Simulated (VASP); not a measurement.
# MgO (Fm-3m) in VASP: a series of runs

MgO is run at these levels: PBE; tasks: single point, relaxation of cell and atoms.

All numbers are computed with VASP 6.6.1; they aren't measurements. Logs are shortened: lines on timing, memory, paths and dates and some standing lists are left out, and cuts for length are marked.

### 1 The cell of the first run

It takes space group Fm-3m (No. 225, cubic). The conventional cell has a = 4.220 Å, b = 4.220 Å, c = 4.220 Å, α = 90.00°, β = 90.00°, γ = 90.00°. Within 2.8 Å of Mg (site symmetry m-3m) lie 6 O at 2.11 Å. O (site symmetry m-3m) has 6 Mg at 2.11 Å within 2.8 Å.

### 2 Single point, PBE

File INCAR:

```
SYSTEM = MgO
PREC     = Accurate       ! precision mode
ENCUT    = 600            ! plane-wave cutoff, eV
EDIFF    = 1E-6           ! SCF threshold, eV
ISMEAR   = 0              ! smearing method
SIGMA    = 0.1            ! smearing width, eV
LREAL    = .FALSE.        ! projectors in reciprocal space
LASPH    = .TRUE.         ! aspherical terms in the spheres
NELM     = 120            ! most SCF steps
ALGO     = Normal         ! electronic algorithm
ISIF     = 2              ! what is computed and relaxed
LWAVE    = .FALSE.        ! write WAVECAR
LCHARG   = .TRUE.         ! write CHGCAR
GGA      = PE             ! functional
LELF     = .TRUE.         ! ELF
LVHAR    = .TRUE.       
NBANDS   = 11             ! bands
GGA_COMPAT= .FALSE.
```

File KPOINTS:

```
Automatic mesh
0
G
  8 8 8
  0 0 0
```

File POSCAR:

```
MgO
1.0
    0.0000000000      2.1100000000      2.1100000000
    2.1100000000      0.0000000000      2.1100000000
    2.1100000000      2.1100000000      0.0000000000
Mg O
1 1
Direct
    0.0000000000      0.0000000000      0.0000000000
    0.5000000000      0.5000000000      0.5000000000
```

Potentials or basis: VASP PAW PBE potentials, release 64 (Mg, O).

Launch:

```sh
$ cat potpaw_PBE.64/Mg/POTCAR potpaw_PBE.64/O/POTCAR > POTCAR
$ mpirun -np 1 vasp_std > vasp.out
```

OUTCAR:

```text
SYSTEM = MgO
   PREC = Accurate
   ENCUT = 600
   EDIFF = 1E-6
   ISMEAR = 0
   LREAL = .FALSE.
   LASPH = .TRUE.
   NELM = 120
   ISIF = 2
   GGA = PE

 ion  position               nearest neighbor table
   1  0.000  0.000  0.000-   2 2.11   2 2.11   2 2.11   2 2.11   2 2.11   2 2.11
   2  0.500  0.500  0.500-   1 2.11   1 2.11   1 2.11   1 2.11   1 2.11   1 2.11

  LATTYP: Found a face centered cubic cell.
 ALAT       =     4.2200000000

  Lattice vectors:

 A1 = (   0.0000000000,   2.1100000000,   2.1100000000)
 A2 = (   2.1100000000,   0.0000000000,   2.1100000000)
 A3 = (   2.1100000000,   2.1100000000,   0.0000000000)

Analysis of symmetry for initial positions (statically):
=====================================================================
 Subroutine PRICEL returns:
 Original cell was already a primitive cell.

 Routine SETGRP: Setting up the symmetry group for a
 face centered cubic supercell.

 Subroutine GETGRP returns: Found 48 space group operations
 (whereof 48 operations were pure point group operations)
 out of a pool of 48 trial point group operations.

The static configuration has the point symmetry O_h .

Analysis of symmetry for dynamics (positions and initial velocities):
=====================================================================
 Subroutine PRICEL returns:
 Original cell was already a primitive cell.

 Routine SETGRP: Setting up the symmetry group for a
 face centered cubic supercell.

 Subroutine GETGRP returns: Found 48 space group operations
 (whereof 48 operations were pure point group operations)
 out of a pool of 48 trial point group operations.

The dynamic configuration has the point symmetry O_h .

 Subroutine INISYM returns: Found 48 space group operations
 (whereof 48 operations are pure point group operations),
 and found     1 'primitive' translations

----------------------------------------------------------------------------------------

                                     Primitive cell

  volume of cell :      18.7879

  direct lattice vectors                    reciprocal lattice vectors
     0.000000000  2.110000000  2.110000000    -0.236966825  0.236966825  0.236966825
     2.110000000  0.000000000  2.110000000     0.236966825 -0.236966825  0.236966825
     2.110000000  2.110000000  0.000000000     0.236966825  0.236966825 -0.236966825

  length of vectors
     2.983990617  2.983990617  2.983990617     0.410438580  0.410438580  0.410438580

  position of ions in fractional coordinates (direct lattice)
     0.000000000  0.000000000  0.000000000
     0.500000000  0.500000000  0.500000000

  ion indices of the primitive-cell ions
   primitive index   ion index
                 1           1
                 2           2

----------------------------------------------------------------------------------------

 KPOINTS: Automatic mesh

Automatic generation of k-mesh.
 Grid dimensions read from file:
 generate k-points for:    8    8    8

 Generating k-lattice:

  Cartesian coordinates                     Fractional coordinates (reciprocal lattice)
    -0.029620853  0.029620853  0.029620853     0.125000000  0.000000000  0.000000000
     0.029620853 -0.029620853  0.029620853     0.000000000  0.125000000  0.000000000
     0.029620853  0.029620853 -0.029620853     0.000000000  0.000000000  0.125000000

  Length of vectors
     0.051304822  0.051304822  0.051304822

  Shift w.r.t. Gamma in fractional coordinates (k-lattice)
     0.000000000  0.000000000  0.000000000

 Subroutine IBZKPT returns following result:
 ===========================================

 Found     29 irreducible k-points:

 Following reciprocal coordinates:
            Coordinates               Weight
  0.000000  0.000000  0.000000      1.000000
  0.125000  0.000000  0.000000      8.000000
  0.250000  0.000000  0.000000      8.000000
  0.375000  0.000000  0.000000      8.000000
  0.500000  0.000000  0.000000      4.000000
  0.125000  0.125000  0.000000      6.000000
[... 16 lines left out ...]
  0.500000  0.250000  0.125000     48.000000
 -0.375000  0.250000  0.125000     24.000000
 [... further k-points ...]
   k-points           NKPTS =     29   k-points in BZ     NKDIM =     29   number of bands    NBANDS=     11
   number of dos      NEDOS =    301   number of ions     NIONS =      2
   total plane-waves  NPLWV =  13824
   dimension x,y,z NGX =    24 NGY =   24 NGZ =   24
   dimension x,y,z NGXF=    48 NGYF=   48 NGZF=   48
   ions per type =               1   1
   NGX,Y,Z   is equivalent  to a cutoff of  13.37, 13.37, 13.37 a.u.
   NGXF,Y,Z  is equivalent  to a cutoff of  26.74, 26.74, 26.74 a.u.
 SYSTEM =  MgO
   PREC   = accura    normal or accurate (medium, high low for compatibility)
   ISTART =      0    job   : 0-new  1-cont  2-samecut
   ICHARG =      2    charge: 1-file 2-atom 10-const
   ISPIN  =      1    spin polarized calculation?
   LNONCOLLINEAR =      F non collinear calculations
   LSORBIT =      F    spin-orbit coupling
   LASPH  =      T    aspherical Exc in radial PAW
   ENCUT  =  600.0 eV  44.10 Ry    6.64 a.u.   5.96  5.96  5.96*2*pi/ulx,y,z
   NELM   =    120;   NELMIN=  2; NELMDL= -5     # of ELM steps
   EDIFF  = 0.1E-05   stopping-criterion for ELM
   LREAL  =      F    real-space projection
   EDIFFG = 0.1E-04   stopping-criterion for IOM
   NSW    =      0    number of steps for IOM
   IBRION =     -1    ionic relax: 0-MD 1-quasi-New 2-CG
   NFREE  =      0    steps in history (QN), initial steepest desc. (CG)
   ISIF   =      2    stress and relaxation
   ISYM   =      2    0-nonsym 1-usesym 2-fastsym
   POTIM  = 0.5000    time-step for ionic-motion
   TEBEG  =    0.0;   TEEND  =   0.0 temperature during run
   PSTRESS=    0.0 pullay stress
   NELECT =       8.0000    total number of electrons
   NUPDOWN=      -1.0000    fix difference up-down
   EMIN   =  10.00;   EMAX   =-10.00  energy-range for DOS
   EFERMI =   0.00;   METHOD = LEGACY
   ISMEAR =     0;   SIGMA  =   0.10  broadening in eV -4-tet -1-fermi 0-gaus
   EFERMI_NEDOS =   21; number of points for ismear=-14 and -15
   IALGO  =     38    algorithm
   IMIX   =      4    mixing-type and parameters
     AMIX     =   0.40;   BMIX     =  1.00
     AMIX_MAG =   1.60;   BMIX_MAG =  1.00
  volume/ion in A,a.u.               =       9.39        63.39
  Fermi-wavevector in a.u.,A,eV,Ry     =   1.231627  2.327437 20.638731  1.516904
  Thomas-Fermi vector in A             =   2.366429
   LORBIT       =      0    0 simple, 1 ext, 2 COOP (PROOUT), +10 PAW based schemes
   GGA     = PE    functional components
   LHFCALC =     F    Hartree Fock is set to
   AEXX    =    0.0000 exact exchange contribution
   IVDW    =     0    specifies the selected vdW correction
   LEPSILON=     F    determine dielectric tensor
   LRPA    =     F    only Hartree local field effects (RPA)
 non-spin polarized calculation
 Gauss-broadening in eV      SIGMA  =   0.10
  energy-cutoff  :      600.00
  volume of cell :       18.79
 maximum number of plane-waves:       638
   NGX = 11   NGY = 11   NGZ = 11

 number of electron       8.0000005 magnetization

 Free energy of the ion-electron system (eV)
  ---------------------------------------------------
  ext. energy  EPLUGINS =         0.00000000
  ---------------------------------------------------
  free energy    TOTEN  =       -11.91128813 eV

  energy without entropy =      -11.91128813  energy(sigma->0) =      -11.91128813

 E-fermi :   3.6273     XC(G=0): -11.0515

 val. band max:        3.1428070528   @ k =   0.0000   0.0000   0.0000
 cond. band min:       7.8156810859   @ k =   0.0000   0.0000   0.0000
 fundamental gap:      4.6728740331
 Fermi energy:         3.6273196355

 k-point     1 :       0.0000    0.0000    0.0000
  band No.  band energies     occupation
      1     -14.0909      2.00000
      2       3.1428      2.00000
      3       3.1428      2.00000
      4       3.1428      2.00000
      5       7.8157      0.00000
      6      18.9130      0.00000
      7      18.9130      0.00000
      8      18.9130      0.00000
      9      22.8136      0.00000
     10      24.5825      0.00000
     11      24.5825      0.00000

 k-point     2 :       0.1250    0.0000    0.0000
  band No.  band energies     occupation
      1     -13.9294      2.00000
      2       2.1908      2.00000
      3       3.0407      2.00000
      4       3.0407      2.00000
      5       8.7306      0.00000
      6      17.2352      0.00000
      7      19.2684      0.00000
      8      19.2684      0.00000
      9      23.6055      0.00000
     10      23.6055      0.00000
     11      24.9554      0.00000

 k-point     3 :       0.2500    0.0000    0.0000
  band No.  band energies     occupation
      1     -13.5100      2.00000
      2       0.4950      2.00000
      3       2.8056      2.00000
      4       2.8056      2.00000
      5      10.1800      0.00000
      6      15.6830      0.00000
      7      19.7510      0.00000
      8      19.7510      0.00000
      9      23.2161      0.00000
     10      23.2161      0.00000
     11      25.0426      0.00000

 k-point     4 :       0.3750    0.0000    0.0000
  band No.  band energies     occupation
      1     -13.0376      2.00000
      2      -0.9030      2.00000
      3       2.5843      2.00000
      4       2.5843      2.00000
      5      10.9045      0.00000
      6      15.4668      0.00000
      7      19.5681      0.00000
      8      19.5681      0.00000
      9      24.2580      0.00000
     10      24.5265      0.00000
     11      24.5265      0.00000
[... 239 lines left out ...]
 k-point    22 :       0.3750    0.2500    0.1250
  band No.  band energies     occupation
      1     -13.2096      2.00000
      2       0.1410      2.00000
      3       1.9992      2.00000
      4       2.5332      2.00000
      5      11.5796      0.00000
      6      14.6084      0.00000
      7      18.1616      0.00000
      8      20.6240      0.00000
      9      21.2038      0.00000
     10      25.5175      0.00000
     11      28.8736      0.00000

 k-point    23 :       0.5000    0.2500    0.1250
  band No.  band energies     occupation
      1     -12.8376      2.00000
      2      -0.5437      2.00000
      3       1.4277      2.00000
      4       2.2827      2.00000
      5      12.5907      0.00000
      6      14.7580      0.00000
      7      17.0024      0.00000
      8      20.2191      0.00000
      9      22.7672      0.00000
     10      25.4778      0.00000
     11      29.0737      0.00000

 k-point    24 :      -0.3750    0.2500    0.1250
  band No.  band energies     occupation
      1     -12.6724      2.00000
      2      -0.8346      2.00000
      3       1.2214      2.00000
      4       2.1640      2.00000
      5      12.7761      0.00000
      6      15.2876      0.00000
      7      16.5748      0.00000
      8      19.9730      0.00000
      9      23.6041      0.00000
     10      25.1458      0.00000
     11      29.2141      0.00000

 [... further k-points ...]

------------------------ aborting loop because EDIFF is reached ----------------------------------------

  FORCE on cell =-STRESS in cart. coord.  units (eV):
  Direction    XX          YY          ZZ          XY          YZ          ZX
  --------------------------------------------------------------------------------------
  -------------------------------------------------------------------------------------
  Total        0.3234125      0.3234125      0.3234125     -0.0000000     -0.0000000     -0.0000000
  in kB       27.5797339     27.5797339     27.5797339     -0.0000000     -0.0000000     -0.0000000
  external PRESSURE =      27.5797339 kB  Pullay stress =       0.0000000 kB

 VOLUME and BASIS-vectors are now :
 -----------------------------------------------------------------------------
  energy-cutoff  :      600.00
  volume of cell :       18.79
      direct lattice vectors                 reciprocal lattice vectors
     0.000000000  2.110000000  2.110000000    -0.236966825  0.236966825  0.236966825
     2.110000000  0.000000000  2.110000000     0.236966825 -0.236966825  0.236966825
     2.110000000  2.110000000  0.000000000     0.236966825  0.236966825 -0.236966825

 POSITION                                       TOTAL-FORCE (eV/Angst)
 -----------------------------------------------------------------------------------
      0.00000      0.00000      0.00000         0.000000      0.000000     -0.000000
      2.11000      2.11000      2.11000         0.000000      0.000000      0.000000
 -----------------------------------------------------------------------------------
    total drift:                               -0.000000     -0.000000      0.000000

  FREE ENERGIE OF THE ION-ELECTRON SYSTEM (eV)
  ---------------------------------------------------
  free  energy   TOTEN  =       -11.9112881253 eV

  energy  without entropy=      -11.9112881253  energy(sigma->0) =      -11.91128813
```

Wall time 4.6 s (1 thread of Intel Xeon 8481C, shared host); peak memory 0.14 GiB.

What came out:

```
Free energy            : -11.9113 eV
Pressure               : 2.8 GPa
Band gap on the k mesh : 4.67 eV
```

### 3 Relaxation of cell and atoms, PBE

File INCAR:

```
PREC = Accurate ; ENCUT = 600
EDIFF = 1E-7 ; ISMEAR = 0
SIGMA = 0.02 ; LREAL = F
LASPH = T ; NELM = 120
ALGO = Normal ; ISIF = 3
LWAVE = F ; LCHARG = F
GGA = PE ; IBRION = 2
NSW = 100 ; EDIFFG = -0.002
GGA_COMPAT = F ; NELMIN = 4
```

File KPOINTS:

```
Automatic mesh
0
Gamma
  10 10 10
```

POSCAR is that of step 2.

Potentials or basis: VASP PAW PBE potentials, release 64 (Mg, O).

Launch:

```sh
$ cat potpaw_PBE.64/Mg/POTCAR potpaw_PBE.64/O/POTCAR > POTCAR
$ mpirun -np 1 vasp_std > vasp.out
```

Wall time 10 s (1 thread of Intel Xeon 8481C, shared host); peak memory 0.15 GiB.

It converged, with:

```yaml
Free_energy: -11.9142 eV
Relaxed_volume: 9.56 Å³/atom
Relaxed_cell: a = 3.002 Å, b = 3.002 Å, c = 3.002 Å, α = 60.00°, β = 60.00°, γ = 60.00°
Space_group_after_relaxing_to_0.1_Å: Fm-3m (No. 225)
Energy_gained_by_relaxing: 1.4 meV/atom
Ionic_steps: 3
Pressure_after_relaxing: 0.0 GPa
Band_gap_on_the_k_mesh: 4.50 eV
```

The path:
```csv
step,energy change (eV),largest force (eV/Å),pressure (GPa),volume (Å³)
1,0.0000,0.0000,2.77,18.79
2,-0.0025,0.0000,-0.86,19.23
3,-0.0028,0.0000,0.00,19.12
```

Final structure:
```
Mg O
1.0
     0.00000    2.12242    2.12242
     2.12242    0.00000    2.12242
     2.12242    2.12242    0.00000
Mg O
1 1
Direct
  0.00000 0.00000 0.00000
  0.50000 0.50000 0.50000
```

Levels at points of the mesh, in eV from the valence-band top:
| k point | band 2 | band 3 | band 4 | band 5 | band 6 | band 7 |
| --- | --- | --- | --- | --- | --- | --- |
| (0.00, 0.00, 0.00) | 0.00 | 0.00 | 0.00 | 4.50 | 15.67 | 15.67 |
| (0.50, 0.00, 0.00) | -4.52 | -0.63 | -0.63 | 7.75 | 12.34 | 16.07 |
| (0.50, 0.50, 0.00) | -3.99 | -1.32 | -1.32 | 9.09 | 9.72 | 12.85 |

### 4 Single point, PBE

This run uses another cell than the first one, of 9.63 Å³/atom.

File INCAR:

```
PREC     = Accurate       # precision mode
ENCUT    = 600            # plane-wave cutoff, eV
EDIFF    = 1E-6           # SCF threshold, eV
ISMEAR   = 0              # smearing method
SIGMA    = 0.02           # smearing width, eV
LREAL    = F              # projectors in reciprocal space
LASPH    = T              # aspherical terms in the spheres
NELM     = 120            # most SCF steps
ALGO     = Normal         # electronic algorithm
ISIF     = 2              # what is computed and relaxed
LWAVE    = F              # write WAVECAR
LCHARG   = T              # write CHGCAR
GGA      = PE             # functional
LELF     = T              # ELF
LVHAR    = T            
NBANDS   = 11             # bands
GGA_COMPAT= F
```

KPOINTS is that of step 3.

File POSCAR:

```
MgO
1.0
    0.0000000000      2.1272184857      2.1272184857
    2.1272184857      0.0000000000      2.1272184857
    2.1272184857      2.1272184857      0.0000000000
Mg O
1 1
Direct
    0.0000000000      0.0000000000      0.0000000000
    0.5000000000      0.5000000000      0.5000000000
```

Launch:

```sh
$ cat potpaw_PBE.64/Mg/POTCAR potpaw_PBE.64/O/POTCAR > POTCAR
$ mpirun -np 1 vasp_std > vasp.out
```

Wall time 6.4 s (1 thread of Intel Xeon 8481C, shared host); peak memory 0.15 GiB.

It converged, with:

* Free energy: -11.9148 eV
* Pressure: -1.1 GPa
* Band gap on the k mesh: 4.44 eV

Levels at points of the mesh, in eV from the valence-band top:
```tsv
k point	band 2	band 3	band 4	band 5	band 6	band 7
(0.00, 0.00, 0.00)	0.00	0.00	0.00	4.44	15.63	15.63
(0.50, 0.00, 0.00)	-4.49	-0.62	-0.62	7.71	12.27	16.00
(0.50, 0.50, 0.00)	-3.96	-1.31	-1.31	9.08	9.65	12.78
```

### 5 Overview

| task | cell | k mesh | smearing | gap on the mesh (eV) | pressure (GPa) |
| --- | --- | --- | --- | --- | --- |
| single point | a = 2.984 Å, angles 60.0°, 2 atoms | 8 × 8 × 8 | gaussian 0.1 eV | 4.67 | 2.8 |
| relaxation of cell and atoms | relaxed from a = 2.984 Å, angles 60.0°, 2 atoms | 10 × 10 × 10 | gaussian 0.02 eV | 4.50 | 0.0 |
| single point | a = 3.008 Å, angles 60.0°, 2 atoms | 10 × 10 × 10 | gaussian 0.02 eV | 4.44 | -1.1 |

Alike in all rows: level PBE; potentials or basis VASP PAW PBE potentials, release 64 (Mg, O); no spin polarisation; cutoff (eV) 600.

Total energies depend on the potentials used, so only differences within one code and one set of settings carry meaning.
